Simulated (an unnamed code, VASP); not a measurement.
CaSi2N3: VASP beside the unnamed code

```
CELL_PARAMETERS angstrom
5.20055 0.00000 0.00000
-2.60028 4.50381 0.00000
0.00000 0.00000 2.60480
ATOMIC_POSITIONS crystal
Ca 0.00000 0.00000 0.50000
Si 0.66667 0.33333 0.50000
Si 0.33333 0.66667 0.50000
N 0.00000 0.50000 0.00000
N 0.50000 0.50000 0.00000
N 0.50000 0.00000 0.00000
```

Change from the starting cell: species swapped into the DyB2Rh3 type (P6/mmm, No. 191).

Alike in both runs: functional PBE; k mesh 12 × 12 × 14; occupations gaussian, width 0.1 eV; no spin polarisation.

The unnamed code relaxed the structure, and its values are those at the end. VASP's run is a single point on that final structure, the one shown.

|  | VASP | unnamed code |
| --- | --- | --- |
| version | VASP 6.6.1 | unnamed code |
| potentials or method | VASP PAW PBE potentials, release 64 (Ca_sv, Si, N) | scalar-relativistic, plane waves, PAW |
| plane-wave cutoff (eV) | 520 | 420 |
| valence electrons in the cell | 33 | 33 |

VASP gave:

| Property | Result |
| --- | --- |
| gap on the k mesh at the Fermi level (eV) | none |
| pressure (GPa) | 0.2 |

Q: Estimate the unnamed code's values.

A: gap on the k mesh at the Fermi level (eV): none; pressure (GPa): 0.0.

A gap of «none» marks a metal or a gap that the smearing closes.

Time and hardware:

- unnamed code: 76 s of wall time on 1 thread of an Arm Neoverse V1, started by `dft run input.yaml --threads 1 --pin off --max-ram 2560MiB --backend cpu --events-out ev --progress --plain --runs-dir out`.

Each time is that of a single run on a host shared with other jobs, which can slow it. The unnamed code's time covers its whole relaxation, of 6 steps. The unnamed code was a development build.
